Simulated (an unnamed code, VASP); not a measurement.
# One calculation of CsTi, two programs

```
Cs Ti
1.0
     4.16855    0.00000    0.00000
     0.00000    4.16855    0.00000
     0.00000    0.00000    4.16855
Cs Ti
1 1
Direct
  0.00000 0.00000 0.00000
  0.50000 0.50000 0.50000
```

Alike in both runs: functional PBE; k mesh 14 × 14 × 14; occupations gaussian, width 0.1 eV; no spin polarisation.

The unnamed code relaxed the structure, and its values are those at the end. VASP's run is a single point on that final structure, the one shown.

```csv
,VASP,unnamed code
version,VASP 6.6.1,unnamed code
potentials or method,"VASP PAW PBE potentials, release 64 (Cs_sv, Ti_sv)","scalar-relativistic, plane waves, PAW"
plane-wave cutoff (eV),520,420
valence electrons in the cell,21,21
```

The unnamed code gave:

```
gap on the k mesh at the Fermi level (eV) : none
pressure (GPa)                            : 0.0
```

Question: Which values does VASP return?

Answer: gap on the k mesh at the Fermi level (eV): none; pressure (GPa): 0.1.

A gap of «none» marks a metal or a gap that the smearing closes. The functional is the same, so the differences come from potentials, cutoffs and numerics.

Neither program's run includes spin-orbit coupling.

Run times:

- unnamed code: 17 s of wall time on 1 thread of an Arm Neoverse V2, started by `dft run input.yaml --threads 1 --pin off --max-ram 2560MiB --backend cpu --events-out ev --progress --plain --runs-dir out`.

Each run was timed once on a host shared with other jobs, which can slow it. The unnamed code's time covers its whole relaxation, of 2 steps. The unnamed code was a development build. These times show the scale of the cost.
